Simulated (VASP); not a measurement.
Set up this calculation in VASP 6.6.1, as the native input.

| Item | Value |
| --- | --- |
| Task | single point |
| Functional | PBE |
| Potentials or basis | VASP PAW PBE potentials, release 64 (Ca_sv, In_d, C, N) |
| Cutoff | 520 eV |
| k mesh | 4 × 4 × 4 |
| Occupations | gaussian, width 0.1 eV |
| Spin | collinear spin, ferromagnetic start |
| Starting moments | [0.0, 0.0, 1.0, 1.0, 1.0, 1.0, 1.0, 1.0, 1.0, 1.0, 1.0, 1.0, 1.0, 1.0] μB |
| Dipole correction | no |
| Further INCAR settings | ALGO = Normal; EDIFF = 1e-07; NBANDS = 56 |

The structure of CaInC6N6 lies in POSCAR:

```
CaInC6N6
1.0
    0.0000000000      5.9148654596      5.9148654596
    5.9148654596      0.0000000000      5.9148654596
    5.9148654596      5.9148654596      0.0000000000
Ca In C N
1 1 6 6
Direct
    0.5000000000      0.5000000000      0.5000000000
    0.0000000000      0.0000000000      0.0000000000
    0.8062260427      0.1937739573      0.1937739573
    0.1937739573      0.8062260427      0.1937739573
    0.1937739573      0.1937739573      0.8062260427
    0.1937739573      0.8062260427      0.8062260427
    0.8062260427      0.1937739573      0.8062260427
    0.8062260427      0.8062260427      0.1937739573
    0.7078389753      0.2921610247      0.2921610247
    0.2921610247      0.7078389753      0.2921610247
    0.2921610247      0.2921610247      0.7078389753
    0.2921610247      0.7078389753      0.7078389753
    0.7078389753      0.2921610247      0.7078389753
    0.7078389753      0.7078389753      0.2921610247
```

These files were run (other wordings do the same):

INCAR

```
SYSTEM = CaInC6N6
PREC = Accurate
ENCUT = 520
EDIFF = 1E-7
ISMEAR = 0
SIGMA = 0.1
LREAL = .FALSE.
LASPH = .TRUE.
NELM = 150
ALGO = Normal
ISIF = 2
LWAVE = .FALSE.
LCHARG = .TRUE.
ISPIN = 2
MAGMOM = 0 0 1 1 1 1 1 1 1 1 1 1 1 1
LORBIT = 11
GGA = PE
LELF = .TRUE.
LVHAR = .TRUE.
NBANDS = 56
```

KPOINTS

```
regular mesh
0
G
  4 4 4
  0 0 0
```

Potentials or basis: VASP PAW PBE potentials, release 64 (Ca_sv, In_d, C, N).

Command:

```sh
$ cat potpaw_PBE.64/Ca_sv/POTCAR potpaw_PBE.64/In_d/POTCAR potpaw_PBE.64/C/POTCAR potpaw_PBE.64/N/POTCAR > POTCAR
$ mpirun -np 1 vasp_std > vasp.out
```

It gave:

```
Pressure                                              : 0.4 GPa
Largest force                                         : 0.441 eV/Å
Band gap on the k mesh                                : zero (filled and empty bands overlap)
Net moment                                            : 1.00 μB per cell
Site moments                                          : Ca +0.01; In +0.04; C +0.09; N +0.02 μB
Valence electrons inside the program's atomic spheres : Ca 8.07; In 11.40; C 2.59; N 3.86
```

Caveat: spin-orbit coupling is left out, which moves the levels of the heavy elements.

It took 19 min on 1 thread of AMD EPYC (Zen 3) (shared host), peak memory 0.9 GiB.
